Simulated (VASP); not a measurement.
# Se (P3_121) in VASP: further runs

Se is run at these levels: r2SCAN; tasks: single point.

Program: VASP 6.6.1. These are calculated values, not measurements. Logs are shortened: lines on timing, memory, paths and dates and some standing lists are left out, and cuts for length are marked.

## Step 1: The cell of the first run

It takes space group P3_121 (No. 152, trigonal). Conventional cell: a = 4.548 Å, b = 4.548 Å, c = 4.976 Å, α = 90.00°, β = 90.00°, γ = 120.00°. Se (site symmetry 2) has 2 Se at 2.37 Å within 3.1 Å.

## Step 2: Single point, r2SCAN (in-plane strain +0.01, then relaxed in part)

POSCAR

```
Se
1.0
    4.5482246969      0.0000000000      0.0000000000
   -2.2741123485      3.9388781297      0.0000000000
    0.0000000000      0.0000000000      4.9761770835
Se
3
Direct
    0.2153192120      0.0000000000      0.3333333333
    0.0000000000      0.2153192120      0.6666666667
    0.7846807880      0.7846807880      0.0000000000
```

INCAR.step1

```
ALGO = Normal ; EDIFF = 1E-5
ENCUT = 550 ; GGA = PE
GGA_COMPAT = F ; ISMEAR = 0
LASPH = T ; LCHARG = F
LREAL = F ; LWAVE = T
NBANDS = 16 ; NELM = 120
PREC = Accurate ; SIGMA = 0.01
```

INCAR.step2

```
ALGO = Normal ; EDIFF = 1E-6
ENCUT = 550 ; GGA_COMPAT = F
ISIF = 2 ; ISMEAR = 0
ISTART = 1 ; LASPH = T
LCHARG = T ; LELF = T
LMIXTAU = T ; LREAL = F
LVHAR = T ; LWAVE = F
METAGGA = R2SCAN ; NBANDS = 16
NELM = 120 ; PREC = Accurate
SIGMA = 0.01
```

KPOINTS

```
k-points
0
Gamma
  6 6 4
```

Potentials or basis: VASP PAW PBE potentials, release 64 (Se).

The run is started by

```bash
cat potpaw_PBE.64/Se/POTCAR > POTCAR
cp INCAR.step1 INCAR
mpirun -np 1 vasp_std > vasp.out
cp INCAR.step2 INCAR
mpirun -np 1 vasp_std > vasp.out
```

OUTCAR:

```text
EDIFF = 1E-6
   ENCUT = 550
   ISIF = 2
   ISMEAR = 0
   ISTART = 1
   LASPH = T
   LREAL = F
   METAGGA = R2SCAN
   NELM = 120
   PREC = Accurate

 ion  position               nearest neighbor table
   1  0.215  0.000  0.333-   3 2.37   2 2.37
   2  0.000  0.215  0.667-   3 2.37   1 2.37
   3  0.785  0.785  0.000-   1 2.37   2 2.37

  LATTYP: Found a hexagonal cell.
 ALAT       =     4.5482246969
 C/A-ratio  =     1.0940921821

  Lattice vectors:

 A1 = (   4.5482246969,   0.0000000000,   0.0000000000)
 A2 = (  -2.2741123485,   3.9388781297,   0.0000000000)
 A3 = (   0.0000000000,   0.0000000000,   4.9761770835)

Analysis of symmetry for initial positions (statically):
=====================================================================
 Subroutine PRICEL returns:
 Original cell was already a primitive cell.

 Routine SETGRP: Setting up the symmetry group for a
 hexagonal supercell.

 Subroutine GETGRP returns: Found  6 space group operations
 (whereof  2 operations were pure point group operations)
 out of a pool of 24 trial point group operations.

The static configuration has the point symmetry C_2 .
 The point group associated with its full space group is D_3 .

Analysis of symmetry for dynamics (positions and initial velocities):
=====================================================================
 Subroutine PRICEL returns:
 Original cell was already a primitive cell.

 Routine SETGRP: Setting up the symmetry group for a
 hexagonal supercell.

 Subroutine GETGRP returns: Found  6 space group operations
 (whereof  2 operations were pure point group operations)
 out of a pool of 24 trial point group operations.

The dynamic configuration has the point symmetry C_2 .
 The point group associated with its full space group is D_3 .

 Subroutine INISYM returns: Found  6 space group operations
 (whereof  2 operations are pure point group operations),
 and found     1 'primitive' translations

----------------------------------------------------------------------------------------

                                     Primitive cell

  volume of cell :      89.1477

  direct lattice vectors                    reciprocal lattice vectors
     4.548224697  0.000000000  0.000000000     0.219866006  0.126939698  0.000000000
    -2.274112349  3.938878130  0.000000000     0.000000000  0.253879396  0.000000000
     0.000000000  0.000000000  4.976177083     0.000000000  0.000000000  0.200957479

  length of vectors
     4.548224697  4.548224697  4.976177083     0.253879396  0.253879396  0.200957479

  position of ions in fractional coordinates (direct lattice)
     0.215319212  0.000000000  0.333333333
     0.000000000  0.215319212  0.666666667
     0.784680788  0.784680788  0.000000000

  ion indices of the primitive-cell ions
   primitive index   ion index
                 1           1
                 2           2
                 3           3

----------------------------------------------------------------------------------------

 KPOINTS: k-points

Automatic generation of k-mesh.
 Grid dimensions read from file:
 generate k-points for:    6    6    4

 Generating k-lattice:

  Cartesian coordinates                     Fractional coordinates (reciprocal lattice)
     0.036644334  0.021156616  0.000000000     0.166666667  0.000000000  0.000000000
     0.000000000  0.042313233  0.000000000     0.000000000  0.166666667  0.000000000
     0.000000000  0.000000000  0.050239370     0.000000000  0.000000000  0.250000000

  Length of vectors
     0.042313233  0.042313233  0.050239370

  Shift w.r.t. Gamma in fractional coordinates (k-lattice)
     0.000000000  0.000000000  0.000000000

 Subroutine IBZKPT returns following result:
 ===========================================

 Found     24 irreducible k-points:

 Following reciprocal coordinates:
            Coordinates               Weight
  0.000000  0.000000  0.000000      1.000000
  0.166667  0.000000  0.000000      6.000000
  0.333333 -0.000000  0.000000      6.000000
  0.500000 -0.000000  0.000000      3.000000
  0.166667  0.166667  0.000000      6.000000
  0.333333  0.166667  0.000000     12.000000
[... 16 lines left out ...]
  0.333333  0.166667  0.500000     12.000000
  0.333333  0.333333  0.500000      2.000000
   k-points           NKPTS =     24   k-points in BZ     NKDIM =     24   number of bands    NBANDS=     16
   number of dos      NEDOS =    301   number of ions     NIONS =      3
   total plane-waves  NPLWV =  51840
   dimension x,y,z NGX =    36 NGY =   36 NGZ =   40
   dimension x,y,z NGXF=    72 NGYF=   72 NGZF=   80
   ions per type =               3
   NGX,Y,Z   is equivalent  to a cutoff of  13.16, 13.16, 13.36 a.u.
   NGXF,Y,Z  is equivalent  to a cutoff of  26.32, 26.32, 26.73 a.u.
 SYSTEM =  unknown system
   PREC   = accura    normal or accurate (medium, high low for compatibility)
   ISTART =      1    job   : 0-new  1-cont  2-samecut
   ICHARG =      0    charge: 1-file 2-atom 10-const
   ISPIN  =      1    spin polarized calculation?
   LNONCOLLINEAR =      F non collinear calculations
   LSORBIT =      F    spin-orbit coupling
   LASPH  =      T    aspherical Exc in radial PAW
   ENCUT  =  550.0 eV  40.42 Ry    6.36 a.u.   8.70  8.70  9.52*2*pi/ulx,y,z
   NELM   =    120;   NELMIN=  2; NELMDL=  0     # of ELM steps
   EDIFF  = 0.1E-05   stopping-criterion for ELM
   LREAL  =      F    real-space projection
   EDIFFG = 0.1E-04   stopping-criterion for IOM
   NSW    =      0    number of steps for IOM
   IBRION =     -1    ionic relax: 0-MD 1-quasi-New 2-CG
   NFREE  =      0    steps in history (QN), initial steepest desc. (CG)
   ISIF   =      2    stress and relaxation
   ISYM   =      2    0-nonsym 1-usesym 2-fastsym
   POTIM  = 0.5000    time-step for ionic-motion
   TEBEG  =    0.0;   TEEND  =   0.0 temperature during run
   PSTRESS=    0.0 pullay stress
   NELECT =      18.0000    total number of electrons
   NUPDOWN=      -1.0000    fix difference up-down
   EMIN   =  10.00;   EMAX   =-10.00  energy-range for DOS
   EFERMI =   0.00;   METHOD = LEGACY
   ISMEAR =     0;   SIGMA  =   0.01  broadening in eV -4-tet -1-fermi 0-gaus
   EFERMI_NEDOS =   21; number of points for ismear=-14 and -15
   IALGO  =     38    algorithm
   IMIX   =      4    mixing-type and parameters
     AMIX     =   0.40;   BMIX     =  1.00
     AMIX_MAG =   1.60;   BMIX_MAG =  1.00
  volume/ion in A,a.u.               =      29.72       200.53
  Fermi-wavevector in a.u.,A,eV,Ry     =   0.960422  1.814935 12.550164  0.922411
  Thomas-Fermi vector in A             =   2.089705
   LORBIT       =      0    0 simple, 1 ext, 2 COOP (PROOUT), +10 PAW based schemes
   METAGGA = R2SCAN    functional components
   LHFCALC =     F    Hartree Fock is set to
   AEXX    =    0.0000 exact exchange contribution
   IVDW    =     0    specifies the selected vdW correction
   LEPSILON=     F    determine dielectric tensor
   LRPA    =     F    only Hartree local field effects (RPA)
 non-spin polarized calculation
 Gauss-broadening in eV      SIGMA  =   0.01
  energy-cutoff  :      550.00
  volume of cell :       89.15
 maximum number of plane-waves:      2636
 NGX is ok and might be reduce to    36

 number of electron      17.9999999 magnetization

 Free energy of the ion-electron system (eV)
  ---------------------------------------------------
  ext. energy  EPLUGINS =         0.00000000
  ---------------------------------------------------
  free energy    TOTEN  =       -42.92659890 eV

  energy without entropy =      -42.92659890  energy(sigma->0) =      -42.92659890

 E-fermi :   1.6609     XC(G=0):  -8.8349

 val. band max:        1.6040324187   @ k =   0.5000  -0.0000   0.5000
 cond. band min:       2.9829088913   @ k =   0.3333   0.3333   0.5000
 fundamental gap:      1.3788764726
 Fermi energy:         1.6609425948

 k-point     1 :       0.0000    0.0000    0.0000
  band No.  band energies     occupation
      1     -14.5950      2.00000
      2     -10.4004      2.00000
      3     -10.4004      2.00000
      4      -2.3925      2.00000
      5      -2.3925      2.00000
      6      -2.0287      2.00000
[... 8 lines left out ...]
     15       8.6604      0.00000
     16      10.5528      0.00000

 k-point     2 :       0.1667    0.0000    0.0000
  band No.  band energies     occupation
      1     -14.5180      2.00000
      2     -10.4827      2.00000
      3     -10.3970      2.00000
      4      -2.8555      2.00000
      5      -2.6115      2.00000
      6      -1.8853      2.00000
[... 8 lines left out ...]
     15       9.3310      0.00000
     16      10.5927      0.00000

 k-point     3 :       0.3333   -0.0000    0.0000
  band No.  band energies     occupation
      1     -14.3497      2.00000
      2     -10.6736      2.00000
      3     -10.3898      2.00000
      4      -3.2946      2.00000
      5      -2.9132      2.00000
      6      -1.7992      2.00000
[... 8 lines left out ...]
     15      10.5628      0.00000
     16      11.4906      0.00000

 k-point     4 :       0.5000   -0.0000    0.0000
  band No.  band energies     occupation
      1     -14.2567      2.00000
      2     -10.7836      2.00000
      3     -10.3859      2.00000
      4      -3.4135      2.00000
      5      -3.0396      2.00000
      6      -1.6429      2.00000
[... 8 lines left out ...]
     15      11.4435      0.00000
     16      11.5963      0.00000

 k-point     5 :       0.1667    0.1667    0.0000
  band No.  band energies     occupation
      1     -14.3942      2.00000
      2     -10.5963      2.00000
      3     -10.4187      2.00000
      4      -3.1544      2.00000
      5      -2.9479      2.00000
      6      -1.7292      2.00000
[... 8 lines left out ...]
     15      10.0050      0.00000
     16      10.9645      0.00000

 k-point     6 :       0.3333    0.1667    0.0000
  band No.  band energies     occupation
      1     -14.2581      2.00000
      2     -10.7154      2.00000
      3     -10.4581      2.00000
      4      -3.3463      2.00000
      5      -3.1325      2.00000
      6      -1.5243      2.00000
[... 8 lines left out ...]
     15      10.8880      0.00000
     16      11.4897      0.00000
[... 267 lines left out ...]
 k-point    21 :       0.5000   -0.0000    0.5000
  band No.  band energies     occupation
      1     -13.2057      2.00000
      2     -13.0996      2.00000
      3      -8.9775      2.00000
      4      -4.1802      2.00000
      5      -2.8046      2.00000
      6      -2.6002      2.00000
[... 8 lines left out ...]
     15      10.8743      0.00000
     16      11.0107      0.00000

 k-point    22 :       0.1667    0.1667    0.5000
  band No.  band energies     occupation
      1     -13.2778      2.00000
      2     -13.2308      2.00000
      3      -8.6735      2.00000
      4      -3.8531      2.00000
      5      -2.5563      2.00000
      6      -2.4816      2.00000
[... 8 lines left out ...]
     15      10.2280      0.00000
     16      10.6131      0.00000

 k-point    23 :       0.3333    0.1667    0.5000
  band No.  band energies     occupation
      1     -13.1885      2.00000
      2     -13.1190      2.00000
      3      -8.9642      2.00000
      4      -4.1017      2.00000
      5      -2.9286      2.00000
      6      -2.8101      2.00000
[... 8 lines left out ...]
     15      10.3943      0.00000
     16      11.2477      0.00000

 k-point    24 :       0.3333    0.3333    0.5000
  band No.  band energies     occupation
      1     -13.1196      2.00000
      2     -13.1196      2.00000
      3      -9.0484      2.00000
      4      -4.1114      2.00000
      5      -3.1024      2.00000
      6      -3.1024      2.00000
[... 8 lines left out ...]
     15      10.6854      0.00000
     16      10.6854      0.00000

------------------------ aborting loop because EDIFF is reached ----------------------------------------

  FORCE on cell =-STRESS in cart. coord.  units (eV):
  Direction    XX          YY          ZZ          XY          YZ          ZX
  --------------------------------------------------------------------------------------
  -------------------------------------------------------------------------------------
  Total       -0.0829637     -0.0829637     -0.0292475      0.0000000      0.0000000      0.0000000
  in kB       -1.4910366     -1.4910366     -0.5256406      0.0000000      0.0000000      0.0000000
  external PRESSURE =      -1.1692379 kB  Pullay stress =       0.0000000 kB

 VOLUME and BASIS-vectors are now :
 -----------------------------------------------------------------------------
  energy-cutoff  :      550.00
  volume of cell :       89.15
      direct lattice vectors                 reciprocal lattice vectors
     4.548224697  0.000000000  0.000000000     0.219866006  0.126939698  0.000000000
    -2.274112349  3.938878130  0.000000000     0.000000000  0.253879396  0.000000000
     0.000000000  0.000000000  4.976177083     0.000000000  0.000000000  0.200957479

 POSITION                                       TOTAL-FORCE (eV/Angst)
 -----------------------------------------------------------------------------------
      0.97932      0.00000      1.65873         0.000318      0.000000      0.000000
     -0.48966      0.84812      3.31745        -0.000159      0.000275     -0.000000
      1.78445      3.09076      0.00000        -0.000159     -0.000275     -0.000000
 -----------------------------------------------------------------------------------
    total drift:                                0.000000      0.000001     -0.000000

  FREE ENERGIE OF THE ION-ELECTRON SYSTEM (eV)
  ---------------------------------------------------
  free  energy   TOTEN  =       -42.9265988983 eV

  energy  without entropy=      -42.9265988983  energy(sigma->0) =      -42.92659890
```

It took 2.7 min on 1 thread of Intel Xeon (Emerald Rapids), shared host; peak memory 0.23 GiB.

What came out:

| Property | Result |
| --- | --- |
| Free energy | -42.9266 eV |
| Pressure | -0.1 GPa |
| Band gap on the k mesh | 1.38 eV (least direct gap 1.66 eV) |

Levels at points of the mesh, in eV from the valence-band top:
| k point | band 5 | band 6 | band 7 | band 8 | band 9 | band 10 | band 11 | band 12 | band 13 | band 14 |
| --- | --- | --- | --- | --- | --- | --- | --- | --- | --- | --- |
| (0.00, 0.00, 0.00) | -4.00 | -3.63 | -2.06 | -2.06 | -0.39 | 2.30 | 2.30 | 2.61 | 6.40 | 7.06 |
| (0.50, 0.00, 0.00) | -4.64 | -3.25 | -2.68 | -1.87 | -0.94 | 2.35 | 2.80 | 4.19 | 6.12 | 7.89 |
| (0.00, 0.00, 0.50) | -3.49 | -3.49 | -1.43 | -1.43 | -1.03 | 1.60 | 1.67 | 1.67 | 7.07 | 7.99 |
| (0.50, 0.00, 0.50) | -4.41 | -4.20 | -1.60 | -1.16 | 0.00 | 1.85 | 2.88 | 3.31 | 6.74 | 8.49 |

Caveat: the cell differs from its parent crystal (in-plane strain +0.01, then relaxed in part); the PAW data sets were made with another functional, which shifts forces and pressure a little. A k mesh can miss the band edges.

## Step 3: Single point, r2SCAN (film at in-plane strain -0.02)

POSCAR

```
Se
1.0
    4.4131289139      0.0000000000      0.0000000000
   -2.2065644569      3.8218817496      0.0000000000
    0.0000000000      0.0000000000      5.0296992496
Se
3
Direct
    0.2211128794      0.0000000000      0.3333333333
    0.0000000000      0.2211128794      0.6666666667
    0.7788871206      0.7788871206      0.0000000000
```

INCAR.step1

```
PREC = Accurate
ENCUT = 550
ISMEAR = 0
SIGMA = 0.01
LREAL = False
LASPH = True
NELM = 120
NBANDS = 16
GGA = PE
ALGO = Normal
EDIFF = 1E-5
LWAVE = True
LCHARG = False
GGA_COMPAT = False
```

INCAR.step2

```
PREC = Accurate
ENCUT = 550
EDIFF = 1E-6
ISMEAR = 0
SIGMA = 0.01
LREAL = False
LASPH = True
NELM = 120
ALGO = Normal
ISIF = 2
LWAVE = False
LCHARG = True
METAGGA = R2SCAN
LMIXTAU = True
LELF = True
LVHAR = True
NBANDS = 16
ISTART = 1
GGA_COMPAT = False
```

KPOINTS

```
regular mesh
0
Gamma
  6 6 4
```

Potentials or basis: VASP PAW PBE potentials, release 64 (Se).

The run is started by

```bash
cat potpaw_PBE.64/Se/POTCAR > POTCAR
cp INCAR.step1 INCAR
mpirun -np 1 vasp_std > vasp.out
cp INCAR.step2 INCAR
mpirun -np 1 vasp_std > vasp.out
```

It took 1.8 min on 1 thread of Intel Xeon (Emerald Rapids), shared host; peak memory 0.23 GiB.

The run converged. Its results:

```
Free energy            : -42.9242 eV
Pressure               : 0.2 GPa
Band gap on the k mesh : 1.17 eV (least direct gap 1.40 eV)
```

Stress tensor (GPa, compression positive):
```
 0.28  0.00  0.00
 0.00  0.28  0.00
 0.00  0.00 -0.05
```

Levels at points of the mesh, in eV from the valence-band top:
```tsv
k point	band 6	band 7	band 8	band 9	band 10	band 11	band 12	band 13
(0.00, 0.00, 0.00)	-3.69	-2.05	-2.05	-0.41	2.14	2.14	2.54	6.63
(0.50, 0.00, 0.00)	-3.37	-2.86	-1.84	-1.01	2.22	2.67	4.29	5.86
(0.00, 0.00, 0.50)	-3.42	-1.47	-1.47	-1.17	1.45	1.60	1.60	6.85
(0.50, 0.00, 0.50)	-4.25	-1.78	-1.36	0.00	1.73	2.95	3.21	6.68
```

Caveat: the cell differs from its parent crystal (film at in-plane strain -0.02); the PAW data sets were made with another functional, which shifts forces and pressure a little. A k mesh can miss the band edges.

## Step 4: Single point, r2SCAN (in-plane strain -0.02)

POSCAR

```
Se
1.0
    4.4131289139      0.0000000000      0.0000000000
   -2.2065644569      3.8218817496      0.0000000000
    0.0000000000      0.0000000000      5.0520360435
Se
3
Direct
    0.2172114877      0.0000000000      0.3333333333
    0.0000000000      0.2172114877      0.6666666667
    0.7827885123      0.7827885123      0.0000000000
```

INCAR.step1

```
SYSTEM = Se
  ALGO = Normal
  EDIFF = 1E-5
  ENCUT = 550
  GGA = PE
  GGA_COMPAT = .FALSE.
  ISMEAR = 0
  LASPH = .TRUE.
  LCHARG = .FALSE.
  LREAL = .FALSE.
  LWAVE = .TRUE.
  NBANDS = 16
  NELM = 120
  PREC = Accurate
  SIGMA = 0.01
```

INCAR.step2

```
SYSTEM = Se
  ALGO = Normal
  EDIFF = 1E-6
  ENCUT = 550
  GGA_COMPAT = .FALSE.
  ISIF = 2
  ISMEAR = 0
  ISTART = 1
  LASPH = .TRUE.
  LCHARG = .FALSE.
  LMIXTAU = .TRUE.
  LREAL = .FALSE.
  LWAVE = .FALSE.
  METAGGA = R2SCAN
  NBANDS = 16
  NELM = 120
  PREC = Accurate
  SIGMA = 0.01
```

KPOINTS

```
k-points
0
G
  6 6 4
  0 0 0
```

The run is started by

```bash
cat potpaw_PBE.64/Se/POTCAR > POTCAR
cp INCAR.step1 INCAR
mpirun -np 1 vasp_std > vasp.out
cp INCAR.step2 INCAR
mpirun -np 1 vasp_std > vasp.out
```

Run time: 1.9 min. Hardware: 1 thread of Intel Xeon Platinum 8259CL at 2.50GHz (Skylake/Cascade Lake), shared host; peak memory 0.23 GiB.

It converged, with:

```
Free energy            : -42.9183 eV
Pressure               : 0.8 GPa
Largest force          : 0.251 eV/Å
Band gap on the k mesh : 1.11 eV (least direct gap 1.32 eV)
```

Forces in eV/Å, atoms in the order of the input:
```
Se   0.251  0.000  0.000
Se  -0.125  0.217  0.000
Se  -0.125 -0.217  0.000
```

Stress tensor (GPa, compression positive):
```
0.96 0.00 0.00
0.00 0.96 0.00
0.00 0.00 0.52
```

Levels at points of the mesh, in eV from the valence-band top:
```
           k point  band 6  band 7  band 8  band 9  band 10  band 11  band 12  band 13
(0.00, 0.00, 0.00)   -3.65   -2.08   -2.08   -0.39     2.21     2.21     2.69     6.54
(0.50, 0.00, 0.00)   -3.34   -2.87   -1.89   -1.02     2.27     2.80     4.37     5.93
(0.00, 0.00, 0.50)   -3.43   -1.44   -1.44   -1.21     1.44     1.72     1.72     6.80
(0.50, 0.00, 0.50)   -4.26   -1.72   -1.38    0.00     1.65     3.02     3.28     6.66
```

Caveat: the cell differs from its parent crystal (in-plane strain -0.02); the PAW data sets were made with another functional, which shifts forces and pressure a little. A k mesh can miss the band edges.

## Step 5: Overview

| cell | gap on the mesh (eV) | pressure (GPa) |
| --- | --- | --- |
| a = 4.548, b = 4.548, c = 4.976 Å, angles 90.0, 90.0, 120.0°, 3 atoms, in-plane strain +0.01, then relaxed in part | 1.38 | -0.1 |
| a = 4.413, b = 4.413, c = 5.030 Å, angles 90.0, 90.0, 120.0°, 3 atoms, film at in-plane strain -0.02 | 1.17 | 0.2 |
| a = 4.413, b = 4.413, c = 5.052 Å, angles 90.0, 90.0, 120.0°, 3 atoms, in-plane strain -0.02 | 1.11 | 0.8 |

Alike in all rows: task single point; level r2SCAN; potentials or basis VASP PAW PBE potentials, release 64 (Se); no spin polarisation; k mesh 6 × 6 × 4; cutoff (eV) 550; smearing gaussian 0.01 eV.

Caveats: the PAW data sets were made with another functional, which shifts forces and pressure a little.

Absolute energies hang on the potentials; compare differences alone.
